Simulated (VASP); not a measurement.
Input of a VASP 6.6.1 run:

The input POSCAR:

```
Te
1.0
    4.7090654380      0.0000000000      0.0000000000
   -2.3545327190      4.0781702974      0.0000000000
    0.0000000000      0.0000000000      5.8467840358
Te
3
Direct
    0.2491300441      0.0000000000      0.3333333333
    0.0000000000      0.2491300441      0.6666666667
    0.7508699559      0.7508699559      0.0000000000
```

The input INCAR.step1:

```
SYSTEM = Te
PREC     = Accurate       ! precision mode
ENCUT    = 550            ! plane-wave cutoff, eV
ISMEAR   = 0              ! smearing method
SIGMA    = 0.01           ! smearing width, eV
LREAL    = .FALSE.        ! projectors in reciprocal space
LASPH    = .TRUE.         ! aspherical terms in the spheres
NELM     = 120            ! most SCF steps
NBANDS   = 16             ! bands
GGA      = PE             ! functional
ALGO     = Normal         ! electronic algorithm
EDIFF    = 1E-5           ! SCF threshold, eV
LWAVE    = .TRUE.         ! write WAVECAR
LCHARG   = .FALSE.        ! write CHGCAR
GGA_COMPAT= .FALSE.
```

Contents of INCAR.step2:

```
SYSTEM = Te
PREC     = Accurate       ! precision mode
ENCUT    = 550            ! plane-wave cutoff, eV
EDIFF    = 1E-6           ! SCF threshold, eV
ISMEAR   = 0              ! smearing method
SIGMA    = 0.01           ! smearing width, eV
LREAL    = .FALSE.        ! projectors in reciprocal space
LASPH    = .TRUE.         ! aspherical terms in the spheres
NELM     = 120            ! most SCF steps
ALGO     = Normal         ! electronic algorithm
ISIF     = 2              ! what is computed and relaxed
LWAVE    = .FALSE.        ! write WAVECAR
LCHARG   = .FALSE.        ! write CHGCAR
METAGGA  = R2SCAN         ! meta-GGA
LMIXTAU  = .TRUE.       
NBANDS   = 16             ! bands
ISTART   = 1            
GGA_COMPAT= .FALSE.
```

File KPOINTS:

```
regular mesh
0
G
  6 6 4
  0 0 0
```

Potentials or basis: VASP PAW PBE potentials, release 64 (Te).

Launch:

```console
$ cat potpaw_PBE.64/Te/POTCAR > POTCAR
$ cp INCAR.step1 INCAR
$ mpirun -np 1 vasp_std > vasp.out
$ cp INCAR.step2 INCAR
$ mpirun -np 1 vasp_std > vasp.out
```

Task: Predict the pressure.

Result: -0.1 GPa.

Task: Predict the largest force.

Result: 0.029 eV/Å.

Task: What does it give for the band gap on the k mesh?

Result: 0.71 eV (least direct gap 0.74 eV).

Stress tensor (GPa, compression positive):
```
-0.22  0.00  0.00
 0.00 -0.22  0.00
 0.00  0.00  0.07
```

Caveat: the cell differs from its parent crystal (in-plane strain +0.02, then relaxed in part); the PAW data sets were made with another functional, which shifts forces and pressure a little; spin-orbit coupling is left out, which moves the levels of the heavy elements. A k mesh can miss the band edges.

Time and hardware: the r2SCAN single point behind this (3 atoms in its input) needed 3.1 min (wall time) on one MPI rank of Intel Xeon (Emerald Rapids). The host was shared, so the time is rough.
